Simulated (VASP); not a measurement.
Input of a VASP 6.6.1 run:

The input INCAR:

```
SYSTEM = Be2S
  PREC = Accurate
  ENCUT = 600
  EDIFF = 1E-6
  ISMEAR = 0
  SIGMA = 0.2
  LREAL = .False.
  LASPH = .True.
  NELM = 120
  ALGO = Normal
  ISIF = 2
  LWAVE = .False.
  LCHARG = .True.
  GGA = PE
  LELF = .True.
  LVHAR = .True.
  NBANDS = 12
  GGA_COMPAT = .False.
```

Contents of KPOINTS:

```
regular mesh
0
Gamma
  7 7 7
  0 0 0
```

The input POSCAR:

```
Be2S
1.0
    1.6415712440      0.9477615977      4.5022458961
   -1.6415712440      0.9477615977      4.5022458961
    0.0000000000     -1.8955232012      4.5022458948
Be S
2 1
Direct
    0.4221279023      0.4221279023      0.4221279023
    0.5778720977      0.5778720977      0.5778720977
    0.0000000000      0.0000000000      0.0000000000
```

Potentials or basis: VASP PAW PBE potentials, release 64 (Be, S).

Launch:

```console
$ cat potpaw_PBE.64/Be/POTCAR potpaw_PBE.64/S/POTCAR > POTCAR
$ mpirun -np 1 vasp_std > vasp.out
```

Problem. What does it give for the pressure?

Solution. 0.2 GPa.

Problem. Estimate the largest force.

Solution. 0.031 eV/Å.

Problem. What does it give for the band gap on the k mesh?

Solution. 0.27 eV (least direct gap 0.60 eV).

Stress tensor (GPa, compression positive):
```
0.08 0.00 0.00
0.00 0.08 0.00
0.00 0.00 0.52
```

A k mesh can miss the band edges.

Timing: the PBE single point behind this (3 atoms in its input) needed 31 s on one MPI rank of Intel Xeon 8481C. The host was shared, so the time is rough.
